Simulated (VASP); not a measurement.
System: MoS2, a slab with vacuum.

```
Mo S
1.0
     3.18413    0.00000    0.00000
    -1.59206    2.75753    0.00000
     0.00000    0.00000   17.33460
Mo S
1 2
Cartesian
  0.0313 -0.0382 -0.0082
  0.0027 1.8229 15.7841
  -0.0186 1.8067 1.5519
```

Base run:

| Quantity | Value |
| --- | --- |
| Program | VASP 6.6.1 |
| Functional | r2SCAN |
| Potentials or basis | VASP PAW PBE potentials, release 64 (Mo_sv, S) |
| Cutoff | 520 eV |
| k mesh | 9 × 9 × 2 |
| Occupations | fermi-dirac, width 0.1 eV |
| Spin | no spin polarisation |

Its results: band gap on the k mesh 1.68 eV (least direct gap 1.77 eV); largest force 0.909 eV/Å.

Question: The run is repeated on the same cell with these changes: k mesh from 9 × 9 × 2 to 7 × 7 × 2. What comes out?

Answer: Band gap on the k mesh 1.94 eV (least direct gap 2.26 eV); largest force 0.909 eV/Å.

Caveats: there is no dipole correction, which matters where the two faces differ; the PAW data sets were made with another functional, which shifts forces and pressure a little.

A k mesh can miss the band edges.

Timing: of two timed runs behind this (r2SCAN single point; inputs of 3 atoms), the shorter took 8 min of wall time and the longer 15 min, on one MPI rank of Intel Xeon Platinum 8259CL (Skylake/Cascade Lake). Launch command: `mpirun -np 1 vasp_std > vasp.out`. The hosts were shared, so the times are rough.
